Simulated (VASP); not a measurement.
# Al16BN15 (a cell with a defect) in VASP: further runs

Aim: see how the results for Al16BN15 (a cell with a defect) move with the level of theory and the settings. Levels: LDA, PBE. Tasks: single point.

Program: VASP 6.6.1. These are calculated values, not measurements. Logs are shortened: lines on timing, memory, paths and dates and some standing lists are left out, and cuts for length are marked.

## 1. The cell of the first run

The cell holds a defect, 32 atoms: a = 6.260 Å, b = 6.260 Å, c = 10.035 Å, α = 90.00°, β = 90.00°, γ = 120.00°.

## 2. Single point, LDA

Contents of INCAR:

```
ALGO     = Normal         # electronic algorithm
EDIFF    = 1E-6           # SCF threshold, eV
ENCUT    = 520            # plane-wave cutoff, eV
GGA      = CA             # functional
GGA_COMPAT= F            
ISIF     = 2              # what is computed and relaxed
ISMEAR   = -1             # smearing method
LASPH    = T              # aspherical terms in the spheres
LCHARG   = F              # write CHGCAR
LREAL    = Auto         
LWAVE    = F              # write WAVECAR
NBANDS   = 85             # bands
NELECT   = 128.0        
NELM     = 120            # most SCF steps
PREC     = Accurate       # precision mode
SIGMA    = 0.01           # smearing width, eV
```

Contents of KPOINTS:

```
Automatic mesh
0
Gamma
  1 1 1
  0.25 0.25 0.25
```

Contents of POSCAR:

```
Al16BN15
1.0
    6.2595139128      0.0000000578      0.0000000000
   -3.1297570064      5.4208980350      0.0000000000
    0.0000000000      0.0000000000     10.0348065929
Al N B
16 15 1
Direct
    0.3352000477      0.1657072117      0.2532892101
    0.1668961786      0.3339913431      0.4972875322
    0.3328138551      0.1679565152      0.7520796772
    0.1665666966      0.3343157339      1.0041554322
    0.3354027946      0.6714137999      0.2524966570
    0.1687465542      0.8357979548      0.5024839916
    0.3325993240      0.6669430718      0.7524531019
    0.1629649366      0.8326903091      0.9962719337
    0.8294437756      0.1655733632      0.2524210214
    0.6652500906      0.3322557590      0.5024571507
    0.8339497258      0.1683853055      0.7525290842
    0.6679911318      0.3378930845      0.9962820629
    0.8329796230      0.6678772215      0.2544724414
    0.6634366571      0.8375080317      0.5022762004
    0.8326510216      0.6682710728      0.7272801017
    0.6674884003      0.8333871594      0.9965106508
    0.3330320333      0.1680958374      0.4416246716
    0.1679348805      0.3330203199      0.1924750480
    0.3299963058      0.1705464981      0.9405110507
    0.1674247414      0.3332332478      0.6903879111
    0.3326048318      0.6718325414      0.4408111708
    0.1717741764      0.8349271642      0.1828967523
    0.3294916112      0.6645984814      0.9408972591
    0.1789022512      0.8389176740      0.6977311465
    0.8290621860      0.1682914537      0.4407185593
    0.6659664604      0.3293518216      0.1828948945
    0.8361448874      0.1714661588      0.9410178293
    0.6618822685      0.3219303859      0.6977834386
    0.6657822647      0.8349479910      0.1831587275
    0.8313486418      0.6694670956      0.9321674057
    0.6613948675      0.8397237969      0.6973937347
    0.8312953900      0.6697541407      0.4485146955
```

Potentials or basis: VASP PAW LDA potentials, release 64 (Al, N, B).

Run with:

```
> cat potpaw_LDA.64/Al/POTCAR potpaw_LDA.64/N/POTCAR potpaw_LDA.64/B/POTCAR > POTCAR
> mpirun -np 1 vasp_std > vasp.out
```

OUTCAR:

```text
EDIFF = 1E-6
   ENCUT = 520
   GGA = CA
   ISIF = 2
   ISMEAR = -1
   LASPH = T
   LREAL = Auto
   NELECT = 128.0
   NELM = 120
   PREC = Accurate

 ion  position               nearest neighbor table
   1  0.335  0.166  0.253-  17 1.89  18 1.91  26 1.93  22 1.93   2 3.05   6 3.07  10 3.07   9 3.09
                             5 3.09   4 3.10  13 3.13  13 3.13  12 3.15   8 3.15   5 3.16   9 3.17
   2  0.167  0.334  0.497-  17 1.88  21 1.92  25 1.92  20 1.94   1 3.05   5 3.06   9 3.06   6 3.12
                            10 3.13   3 3.13  14 3.13  14 3.13   7 3.13  11 3.13  10 3.14   6 3.14
   3  0.333  0.168  0.752-  28 1.87  24 1.87  19 1.89  20 1.90  12 3.05   8 3.05   6 3.08  10 3.09
                             4 3.11  11 3.12   7 3.12   2 3.13   7 3.14  11 3.14  15 3.14  15 3.14
   4  0.167  0.334  0.004-  19 1.89  18 1.89  23 1.90  27 1.90   9 3.09   5 3.09   1 3.10  11 3.10
                             7 3.10   3 3.11  12 3.13   8 3.13  16 3.13  16 3.13   8 3.13  12 3.13
   5  0.335  0.671  0.252-  21 1.89  22 1.91  29 1.92  18 1.93   2 3.06  14 3.07   6 3.08   4 3.09
                             9 3.09   1 3.09  13 3.13  13 3.13  16 3.14   8 3.14   1 3.16   9 3.17
   6  0.169  0.836  0.502-  21 1.88  17 1.90  32 1.91  24 1.96  15 2.90   1 3.07  13 3.08   5 3.08
                             3 3.08   7 3.09  14 3.09  10 3.11   2 3.12   2 3.14  10 3.15  14 3.17
   7  0.333  0.667  0.752-  24 1.85  31 1.87  23 1.89  20 1.91   8 3.05  16 3.05  14 3.09   6 3.09
                             4 3.10  11 3.12   3 3.12   2 3.13   3 3.14  15 3.14  11 3.14  15 3.14
   8  0.163  0.833  0.996-  22 1.87  23 1.90  30 1.91  19 1.92   7 3.05   3 3.05  12 3.10  16 3.10
                             4 3.13   4 3.13   5 3.14   1 3.15  13 3.15  16 3.16  12 3.16  15 3.24
   9  0.829  0.166  0.252-  25 1.89  26 1.91  29 1.92  18 1.93   2 3.06  14 3.07  10 3.08   4 3.09
                             5 3.09   1 3.09  13 3.13  13 3.13  16 3.14  12 3.14   1 3.17   5 3.17
  10  0.665  0.332  0.502-  25 1.88  17 1.90  32 1.91  28 1.96  15 2.90   1 3.07  13 3.08   9 3.08
                             3 3.09  11 3.09  14 3.09   6 3.11   2 3.13   2 3.14   6 3.15  14 3.17
  11  0.834  0.168  0.753-  28 1.85  31 1.87  27 1.89  20 1.91  12 3.05  16 3.05  14 3.09  10 3.09
                             4 3.10   7 3.12   3 3.12   2 3.13   3 3.14  15 3.14   7 3.14  15 3.14
[... 9 lines left out ...]
                             4 3.13   4 3.13   9 3.14   5 3.14  13 3.15   8 3.16  12 3.16  15 3.24
  17  0.333  0.168  0.442-   2 1.88   1 1.89  10 1.90   6 1.90
  18  0.168  0.333  0.192-   4 1.89   1 1.91   5 1.93   9 1.93
  19  0.330  0.171  0.941-   4 1.89   3 1.89   8 1.92  12 1.92
  20  0.167  0.333  0.690-   3 1.90  11 1.91   7 1.91   2 1.94
  21  0.333  0.672  0.441-   6 1.88   5 1.89  14 1.90   2 1.92
  22  0.172  0.835  0.183-   8 1.87   5 1.91   1 1.93  13 1.97
[... 8 lines left out ...]
  31  0.661  0.840  0.697-  11 1.87   7 1.87  15 1.88  14 1.96
  32  0.831  0.670  0.449-  14 1.90   6 1.91  10 1.91  13 1.95

  LATTYP: Found a hexagonal cell.
 ALAT       =     6.2595139128
 C/A-ratio  =     1.6031287306

  Lattice vectors:

 A1 = (   6.2595139128,   0.0000000578,   0.0000000000)
 A2 = (  -3.1297570064,   5.4208980350,   0.0000000000)
 A3 = (   0.0000000000,   0.0000000000,  10.0348065929)

Analysis of symmetry for initial positions (statically):
=====================================================================
 Subroutine PRICEL returns:
 Original cell was already a primitive cell.

 Routine SETGRP: Setting up the symmetry group for a
 hexagonal supercell.

 Subroutine GETGRP returns: Found  1 space group operations
 (whereof  1 operations were pure point group operations)
 out of a pool of 24 trial point group operations.

The static configuration has the point symmetry C_1 .

Analysis of symmetry for dynamics (positions and initial velocities):
=====================================================================
 Subroutine PRICEL returns:
 Original cell was already a primitive cell.

 Routine SETGRP: Setting up the symmetry group for a
 hexagonal supercell.

 Subroutine GETGRP returns: Found  1 space group operations
 (whereof  1 operations were pure point group operations)
 out of a pool of 24 trial point group operations.

The dynamic configuration has the point symmetry C_1 .

 Subroutine INISYM returns: Found  1 space group operations
 (whereof  1 operations are pure point group operations),
 and found     1 'primitive' translations

----------------------------------------------------------------------------------------

                                     Primitive cell

  volume of cell :     340.5029

  direct lattice vectors                    reciprocal lattice vectors
     6.259513913  0.000000058  0.000000000     0.159756813  0.092235641  0.000000000
    -3.129757006  5.420898035  0.000000000    -0.000000002  0.184471279  0.000000000
[... 64 lines left out ...]
   total plane-waves  NPLWV = 184320
   dimension x,y,z NGX =    48 NGY =   48 NGZ =   80
   dimension x,y,z NGXF=    96 NGYF=   96 NGZF=  160
   ions per type =              16  15   1
   NGX,Y,Z   is equivalent  to a cutoff of  12.75, 12.75, 13.25 a.u.
   NGXF,Y,Z  is equivalent  to a cutoff of  25.50, 25.50, 26.51 a.u.
 SYSTEM =  unknown system
   PREC   = accura    normal or accurate (medium, high low for compatibility)
   ISTART =      0    job   : 0-new  1-cont  2-samecut
   ICHARG =      2    charge: 1-file 2-atom 10-const
   ISPIN  =      1    spin polarized calculation?
   LNONCOLLINEAR =      F non collinear calculations
   LSORBIT =      F    spin-orbit coupling
   LASPH  =      T    aspherical Exc in radial PAW
   ENCUT  =  520.0 eV  38.22 Ry    6.18 a.u.  11.64 11.64 18.66*2*pi/ulx,y,z
   NELM   =    120;   NELMIN=  2; NELMDL= -5     # of ELM steps
   EDIFF  = 0.1E-05   stopping-criterion for ELM
   LREAL  =      T    real-space projection
   EDIFFG = 0.1E-04   stopping-criterion for IOM
   NSW    =      0    number of steps for IOM
[... 5 lines left out ...]
   TEBEG  =    0.0;   TEEND  =   0.0 temperature during run
   PSTRESS=    0.0 pullay stress
   NELECT =     128.0000    total number of electrons
   NUPDOWN=      -1.0000    fix difference up-down
   EMIN   =  10.00;   EMAX   =-10.00  energy-range for DOS
   EFERMI =   0.00;   METHOD = LEGACY
   ISMEAR =    -1;   SIGMA  =   0.01  broadening in eV -4-tet -1-fermi 0-gaus
   EFERMI_NEDOS =   21; number of points for ismear=-14 and -15
   IALGO  =     38    algorithm
   IMIX   =      4    mixing-type and parameters
     AMIX     =   0.40;   BMIX     =  1.00
     AMIX_MAG =   1.60;   BMIX_MAG =  1.00
  volume/ion in A,a.u.               =      10.64        71.81
  Fermi-wavevector in a.u.,A,eV,Ry     =   1.181511  2.232733 18.993310  1.395969
  Thomas-Fermi vector in A             =   2.317783
   LORBIT       =      0    0 simple, 1 ext, 2 COOP (PROOUT), +10 PAW based schemes
   GGA     = CA    functional components
   LHFCALC =     F    Hartree Fock is set to
   AEXX    =    0.0000 exact exchange contribution
   IVDW    =     0    specifies the selected vdW correction
   LEPSILON=     F    determine dielectric tensor
   LRPA    =     F    only Hartree local field effects (RPA)
 non-spin polarized calculation
  energy-cutoff  :      520.00
  volume of cell :      340.50
 maximum number of plane-waves:      9148
 NGX is ok and might be reduce to    48

 number of electron     127.9999999 magnetization

 Free energy of the ion-electron system (eV)
  ---------------------------------------------------
  ext. energy  EPLUGINS =         0.00000000
  ---------------------------------------------------
  free energy    TOTEN  =      -241.38022968 eV

  energy without entropy =     -241.38022968  energy(sigma->0) =     -241.38022968

 E-fermi :   8.0145     XC(G=0): -11.2451

 val. band max:        7.7442641958   @ k =   0.2500   0.5000   0.2500
 cond. band min:      10.7608981453   @ k =   0.5000  -0.2500   0.2500
 fundamental gap:      3.0166339495
 Fermi energy:         8.0144862136

 k-point     1 :       0.2500    0.2500    0.2500
  band No.  band energies     occupation
      1      -8.8792      2.00000
      2      -8.3179      2.00000
      3      -8.2771      2.00000
      4      -8.1029      2.00000
      5      -7.7894      2.00000
      6      -7.6652      2.00000
[... 463 lines left out ...]
     75      12.7329      0.00000
     76      12.7767      0.00000
 [bands above 76 left out]

------------------------ aborting loop because EDIFF is reached ----------------------------------------

  FORCE on cell =-STRESS in cart. coord.  units (eV):
  Direction    XX          YY          ZZ          XY          YZ          ZX
  --------------------------------------------------------------------------------------
  -------------------------------------------------------------------------------------
  Total       14.2805968     12.0933275     17.7943422     -1.8917508      0.1125739     -0.1902353
  in kB       67.1948647     56.9030493     83.7281827     -8.9013043      0.5296970     -0.8951190
  external PRESSURE =      69.2753656 kB  Pullay stress =       0.0000000 kB

 VOLUME and BASIS-vectors are now :
 -----------------------------------------------------------------------------
  energy-cutoff  :      520.00
  volume of cell :      340.50
      direct lattice vectors                 reciprocal lattice vectors
     6.259513913  0.000000058  0.000000000     0.159756813  0.092235641  0.000000000
    -3.129757006  5.420898035  0.000000000    -0.000000002  0.184471279  0.000000000
     0.000000000  0.000000000 10.034806593     0.000000000  0.000000000  0.099653141

 POSITION                                       TOTAL-FORCE (eV/Angst)
 -----------------------------------------------------------------------------------
      1.57957      0.89828      2.54171         0.118226     -0.068930     -0.057505
     -0.00062      1.81053      4.99018        -0.235403      0.133100      0.013644
      1.55759      0.91048      7.54697         0.146453     -0.084705      0.026261
     -0.00370      1.81229      0.04170        -0.102571      0.054841      0.001886
     -0.00190      3.63967      2.53376         0.073129     -0.063590      0.027587
     -1.55957      4.53078      5.04233        -0.061971      0.107336      0.008949
[... 24 lines left out ...]
      1.51188      4.55206      6.99821        -0.201071      0.104004      0.049963
      3.10734      3.63067      4.50076         0.150258     -0.089591      0.006840
 -----------------------------------------------------------------------------------
    total drift:                               -0.006965      0.007625      0.014110

  FREE ENERGIE OF THE ION-ELECTRON SYSTEM (eV)
  ---------------------------------------------------
  free  energy   TOTEN  =      -241.3802296841 eV

  energy  without entropy=     -241.3802296841  energy(sigma->0) =     -241.38022968
```

Run time: 4.9 min. Hardware: 1 thread of Intel Xeon (Emerald Rapids), shared host; peak memory 0.4 GiB.

What came out:

- Free energy: -241.3802 eV
- Largest force: 0.308 eV/Å

Forces in eV/Å, atoms in the order of the input:
```
Al   0.118 -0.069 -0.058
Al  -0.235  0.133  0.014
Al   0.146 -0.085  0.026
Al  -0.103  0.055  0.002
Al   0.073 -0.064  0.028
Al  -0.062  0.107  0.009
Al   0.141 -0.032  0.011
Al  -0.109  0.086  0.027
Al   0.093 -0.038  0.026
Al  -0.125  0.002  0.014
Al   0.095 -0.107  0.016
Al  -0.131  0.050  0.024
Al   0.125 -0.065 -0.047
Al  -0.123  0.074  0.031
Al   0.144 -0.088  0.055
Al  -0.107  0.061  0.011
N    0.259 -0.157 -0.056
N   -0.150  0.082 -0.021
N    0.140 -0.069 -0.003
N   -0.151  0.101  0.000
N    0.155 -0.134  0.013
N   -0.154  0.122  0.018
N    0.175 -0.081 -0.032
N   -0.198  0.119 -0.058
N    0.195 -0.064  0.018
N   -0.177  0.058  0.017
N    0.169 -0.117 -0.043
N   -0.204  0.121 -0.065
N   -0.149  0.098 -0.067
N    0.199 -0.114  0.032
N   -0.201  0.104  0.050
B    0.150 -0.090  0.007
```

Caveat: the k points lie up to 0.58 Å⁻¹ apart; the cell carries a net charge on a neutralising background, which shifts energy and pressure; the cell is charged against a uniform background, so pressure and absolute levels hang on convention.

## 3. Single point, PBE, collinear spin

Contents of INCAR:

```
SYSTEM = Al16BN15
PREC = Accurate ; ENCUT = 520
EDIFF = 1E-6 ; ISMEAR = -1
SIGMA = 0.01 ; LREAL = Auto
LASPH = .True. ; NELM = 200
ALGO = Normal ; ISIF = 2
LWAVE = .False. ; LCHARG = .False.
ISPIN = 2 ; MAGMOM = 0 0 0 0 0 0.03 0 0 0 0.04 0 0 0 0.03 0 0 0.13 0 0 0 0.14 0.01 0 0.01 0.14 0 0 0.02 0.01 0 0.01 0.67
LORBIT = 11 ; NUPDOWN = 2.0
GGA = PE ; NBANDS = 89
GGA_COMPAT = .False.
```

Contents of KPOINTS:

```
regular mesh
0
Gamma
  1 1 1
  0 0 0
```

Contents of POSCAR:

```
Al16BN15
1.0
    6.2595139128      0.0000000578      0.0000000000
   -3.1297570064      5.4208980350      0.0000000000
    0.0000000000      0.0000000000     10.0348065929
Al N B
16 15 1
Direct
    0.3302367573      0.1644928639      0.2503114083
    0.1669053742      0.3379202595      0.4990114369
    0.3342255712      0.1714896005      0.7520798897
    0.1660817579      0.3343880206      1.0017359053
    0.3325132514      0.6674402366      0.2506343372
    0.1856670759      0.8546582558      0.5056528998
    0.3340315174      0.6665948703      0.7516705848
    0.1670935424      0.8344920245      0.9965393862
    0.8313924956      0.1649702008      0.2496385351
    0.6526806734      0.3205716169      0.5010063193
    0.8370450427      0.1700177970      0.7508145474
    0.6646388793      0.3311943769      0.9960279678
    0.8279531990      0.6590588757      0.2337586607
    0.6611883884      0.8461786998      0.5050313624
    0.8365714370      0.6688351058      0.7461977327
    0.6659505308      0.8342112378      0.9970827462
    0.3314951590      0.1738898521      0.4386448257
    0.1664291667      0.3323310513      0.1910549738
    0.3301069555      0.1696926594      0.9398599560
    0.1690816016      0.3348835430      0.6891737850
    0.3336948574      0.6746802004      0.4404499985
    0.1685111351      0.8315324923      0.1858036773
    0.3314973884      0.6668387830      0.9399357418
    0.1763872325      0.8388907605      0.6949855996
    0.8309447503      0.1712814433      0.4393303221
    0.6613742829      0.3223996187      0.1839770683
    0.8337567949      0.1689322603      0.9391992579
    0.6672785662      0.3307394735      0.6921925998
    0.6652477546      0.8321758882      0.1866404749
    0.8313780525      0.6677572301      0.9382047102
    0.6681344926      0.8352701841      0.6930090874
    0.8402060358      0.6707642185      0.4404797730
```

Potentials or basis: VASP PAW PBE potentials, release 64 (Al, N, B).

Run with:

```
> cat potpaw_PBE.64/Al/POTCAR potpaw_PBE.64/N/POTCAR potpaw_PBE.64/B/POTCAR > POTCAR
> mpirun -np 1 vasp_gam > vasp.out
```

Wall time 2.6 min (1 thread of Intel Xeon 8481C, shared host); peak memory 0.55 GiB.

Results (log left out):

```yaml
Free_energy: -220.3490 eV
Pressure: 5.3 GPa
Largest_force: 1.445 eV/Å
Net_moment: 2.00 μB per cell
Site_moments: Al -0.00, +0.00, +0.05, +0.06, -0.01 (each value once); N +0.11, -0.00, +0.00, +0.12, +0.01, +0.02 (each value once); B +0.66 μB
Valence_electrons_inside_the_program's_atomic_spheres: Al 0.78, 0.77, 0.79, 0.83, 0.82, 0.76 (each value once); N 3.90, 3.88, 3.89, 3.86, 3.87 (each value once); B 2.03
```

Forces in eV/Å, atoms in the order of the input:
```
Al   0.238 -0.205 -1.410
Al  -0.480  0.334 -0.021
Al   0.355 -0.199 -0.138
Al  -0.115  0.079 -0.583
Al   0.095  0.140 -1.015
Al   0.437 -0.640  0.800
Al   0.202  0.247 -0.218
Al   0.051  0.146 -0.292
Al  -0.028 -0.196 -1.002
Al   0.688 -0.028  0.868
Al  -0.136 -0.287 -0.208
Al  -0.128 -0.102 -0.368
Al   0.225  0.135  0.063
Al  -0.071 -0.075  0.400
Al   0.030 -0.042 -0.709
Al  -0.290  0.155 -0.336
N   -0.064 -0.004  0.258
N   -0.158  0.108  0.937
N    0.033  0.002  0.374
N   -0.167  0.078 -0.006
N    0.179 -0.189  0.344
N   -0.039  0.280  0.254
N    0.148 -0.292  0.369
N   -0.022  0.321  0.337
N    0.241 -0.071  0.297
N   -0.209 -0.071  0.375
N    0.329  0.013  0.372
N   -0.291 -0.165  0.258
N   -0.385  0.202  0.150
N    0.242 -0.142  0.399
N   -0.489  0.324  0.520
B   -0.423  0.144 -1.068
```

Stress tensor (GPa, compression positive):
```
 8.48 -0.27  0.32
-0.27  8.20  0.35
 0.32  0.35 -0.92
```

Caveat: the k points lie up to 1.16 Å⁻¹ apart, too coarse for converged energies, forces and pressures; the total moment is fixed, so each spin has its own Fermi level and the state may be an excited one.
